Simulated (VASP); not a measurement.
Here is a VASP 6.6.1 calculation.

Contents of INCAR:

```
SYSTEM = MoSe2
  PREC = Accurate
  ENCUT = 400
  EDIFF = 1E-6
  ISMEAR = 0
  SIGMA = 0.02
  LREAL = .False.
  LASPH = .True.
  NELM = 120
  ALGO = Normal
  ISIF = 2
  LWAVE = .False.
  LCHARG = .True.
  LDIPOL = .True.
  IDIPOL = 3
  DIPOL = 0.5 0.5 0.500
  GGA = PE
  IVDW = 12
  LELF = .True.
  LVHAR = .True.
  LVACPOTAV = .True.
  NBANDS = 20
  GGA_COMPAT = .False.
  NELMDL = -8
```

KPOINTS

```
regular mesh
0
Gamma
  9 9 1
  0 0 0
```

POSCAR

```
MoSe2
1.0
    3.3260000000      0.0000000000      0.0000000000
   -1.6630000000      2.8804004930      0.0000000000
    0.0000000000      0.0000000000     32.6832869434
Se Mo
2 1
Direct
    0.3333333333      0.6666666667      0.4514010548
    0.3333333333      0.6666666667      0.5485761035
    0.0000000000      0.0000000000      0.4999876968
```

Potentials or basis: VASP PAW PBE potentials, release 64 (Se, Mo_sv).

The run is started by

```bash
$ cat potpaw_PBE.64/Se/POTCAR potpaw_PBE.64/Mo_sv/POTCAR > POTCAR
$ mpirun -np 1 vasp_std > vasp.out
```

(1) Predict the dispersion energy per atom.

(2) What does it give for the band gap on the k mesh?

(3) What does it give for the ionisation potential of the upper face?

## Answers

(1) -0.345 eV.

(2) 1.22 eV (least direct gap 1.32 eV).

(3) 5.41 eV.

Timing: the PBE+D3(BJ) single point behind this (3 atoms in its input) took 89 s on one MPI rank of Intel Xeon Platinum 8259CL (Skylake/Cascade Lake). The host was shared, so the time is rough.
